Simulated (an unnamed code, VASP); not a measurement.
## HfS2: VASP beside the unnamed code

File POSCAR:

```
HfS2
1.0
    3.4850841201      0.0000000000      0.0000000000
   -1.7425420600      3.0181713824      0.0000000000
    0.0000000000      0.0000000000      5.9726340818
Hf S
1 2
Direct
    0.0000000000      0.0000000000      0.0000000000
    0.3333333333      0.6666666667      0.2512889463
    0.6666666667      0.3333333333      0.7487110537
```

The input INCAR.step1:

```
SYSTEM = HfS2
PREC     = Accurate       ! precision mode
ENCUT    = 400            ! plane-wave cutoff, eV
EDIFF    = 1E-5           ! SCF threshold, eV
ISMEAR   = 0              ! smearing method
SIGMA    = 0.01           ! smearing width, eV
LREAL    = .False.        ! projectors in reciprocal space
LASPH    = .True.         ! aspherical terms in the spheres
NELM     = 120            ! most SCF steps
ALGO     = Normal         ! electronic algorithm
ISIF     = 2              ! what is computed and relaxed
LWAVE    = .True.         ! write WAVECAR
LCHARG   = .False.        ! write CHGCAR
NBANDS   = 18             ! bands
GGA      = PE             ! functional
GGA_COMPAT= .False.
```

INCAR.step2

```
SYSTEM = HfS2
PREC     = Accurate       ! precision mode
ENCUT    = 400            ! plane-wave cutoff, eV
EDIFF    = 1E-6           ! SCF threshold, eV
ISMEAR   = 0              ! smearing method
SIGMA    = 0.01           ! smearing width, eV
LREAL    = .False.        ! projectors in reciprocal space
LASPH    = .True.         ! aspherical terms in the spheres
NELM     = 120            ! most SCF steps
ALGO     = Normal         ! electronic algorithm
ISIF     = 2              ! what is computed and relaxed
LWAVE    = .False.        ! write WAVECAR
LCHARG   = .False.        ! write CHGCAR
GGA      = PE             ! functional
LHFCALC  = .True.         ! exact exchange
HFSCREEN = 0.2079         ! screening, 1/A
PRECFOCK = Normal       
NBANDS   = 18             ! bands
ISTART   = 1            
GGA_COMPAT= .False.
```

KPOINTS

```
regular mesh
0
Gamma
  6 6 4
  0 0 0
```

Input for the unnamed code:

```yaml
crystal:
  lattice:
    - [3.4850841201, 0.0, 0.0]
    - [-1.74254206, 3.0181713824, 0.0]
    - [0.0, 0.0, 5.9726340818]
  atoms:
    - { symbol: Hf, position: [0.0, 0.0, 0.0] }
    - { symbol: S, position: [0.3333333333, 0.6666666667, 0.2512889463] }
    - { symbol: S, position: [0.6666666667, 0.3333333333, 0.7487110537] }
kpoints:
  mp_grid: { grid: [6, 6, 4] }
  band_path:
    path:
      - [0.0, 0.0, 0.0]
      - [0.5, 0.0, 0.0]
      - [0.3333333333, 0.3333333333, 0.0]
      - [0.0, 0.0, 0.5]
      - [0.5, 0.0, 0.5]
      - [0.3333333333, 0.3333333333, 0.5]
      - [0.0, 0.25, 0.25]
      - [0.0, 0.5, 0.5]
    npoints: 1
hamiltonian:
  xc: hse06
scf:
  occupations: { method: fixed }
  n_extra_bands: 4
output:
  forces: true
  stress: true
  eigenvalues: true
```

Change from the starting cell: epitaxial_xy strain -4.0%.

Alike in both runs: task single point; functional HSE06; k mesh 6 × 6 × 4; no spin polarisation.

```csv
,VASP,unnamed code
version,VASP 6.6.1,unnamed code
potentials or method,"VASP PAW PBE potentials, release 64 (Hf_pv, S)","plane waves, PAW"
plane-wave cutoff (eV),400,420
occupations,"gaussian, width 0.01 eV",fixed
valence electrons in the cell,22,38
```

The unnamed code gave:

| Item | Value |
| --- | --- |
| gap on the k mesh at the Fermi level (eV) | 1.29 |
| pressure (GPa) | 6.9 |
| traceless stress, the component that is largest in VASP (GPa) | -5.32 |
| rms of the force components (eV/Å) | 0.027 |

Task: What did VASP give for the same quantities?

Result: gap on the k mesh at the Fermi level (eV): 1.28; pressure (GPa): 5.4; traceless stress, the component that is largest in VASP (GPa): -5.13; rms of the force components (eV/Å): 0.100.

Atom by atom the forces differ by 0.073 eV/Å (rms over components). VASP's potentials hold 22 valence electrons a cell and the unnamed code's 38, so a difference there can come from the potentials and not from the codes. The unnamed code's warnings: stress exchange threshold loose, stress scf threshold loose.

Spin-orbit coupling is off throughout.

Time and hardware:

- unnamed code: 30 s of wall time on 1 NVIDIA H100 GPU, with 2 threads of an AMD EPYC 7R13 (Zen 3).

Each run was timed once on a host shared with other jobs, which can slow it. A run may also have computed things that aren't shown. The unnamed code was a development build.
